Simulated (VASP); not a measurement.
Wanted: the native input for a VASP 6.6.1 run.

| Item | Value |
| --- | --- |
| Task | single point |
| Functional | PBE |
| Potentials or basis | VASP PAW PBE potentials, release 64 (Tb_3, Ga_d, O), 4f in core |
| Cutoff | 600 eV |
| k mesh | 10 × 10 × 4 |
| Occupations | gaussian, width 0.1 eV |
| Spin | no spin polarisation |
| Dipole correction | no |
| Mended | yes |
| Further INCAR settings | ALGO = Normal; EDIFF = 1e-06; NBANDS = 36 |

The structure of TbGa2O3 lies in POSCAR:

```
TbGa2O3
1.0
    3.2248406041      0.0000000000      0.0000000000
    0.0000000000      3.2248406041      0.0000000000
    0.0000000000      0.0000000000      8.5160130621
Tb Ga O
1 2 3
Direct
    0.5000000000      0.5000000000      0.5000000000
    0.0000000000      0.0000000000      0.1573548684
    0.0000000000      0.0000000000      0.8426451316
    0.5000000000      0.5000000000      0.2254041427
    0.5000000000      0.5000000000      0.7745958573
    0.0000000000      0.0000000000      0.5000000000
```

One way to write it, as run:

INCAR

```
SYSTEM = TbGa2O3
  PREC = Accurate
  ENCUT = 600
  EDIFF = 1E-6
  ISMEAR = 0
  SIGMA = 0.1
  LREAL = .False.
  LASPH = .True.
  NELM = 200
  ALGO = Normal
  ISIF = 2
  LWAVE = .False.
  LCHARG = .False.
  GGA = PE
  NBANDS = 36
  GGA_COMPAT = .False.
  LMAXMIX = 6
```

KPOINTS

```
Automatic mesh
0
Gamma
  10 10 4
  0 0 0
```

Potentials or basis: VASP PAW PBE potentials, release 64 (Tb_3, Ga_d, O), 4f in core.

The run is started by

```console
$ cat potpaw_PBE.64/Tb_3/POTCAR potpaw_PBE.64/Ga_d/POTCAR potpaw_PBE.64/O/POTCAR > POTCAR
$ mpirun -np 1 vasp_std > vasp.out
```

It gave:

| Property | Result |
| --- | --- |
| Pressure | -2.1 GPa |
| Largest force | 0.025 eV/Å |
| Band gap on the k mesh | zero (an odd number of electrons rules out a gap without spin polarisation) |

Caveat: spin-orbit coupling is left out, which moves the levels of the heavy elements; the 4f electrons are frozen in the core, so they carry no moment and show no levels; an odd number of electrons without spin polarisation forces a metal; a magnetic or distorted state may lie lower; the run has no spin polarisation.

Run time: 120 s on 1 thread of Intel(R) Xeon(R) 6975P-C (Granite Rapids), with other jobs on the host, peak memory 0.37 GiB.
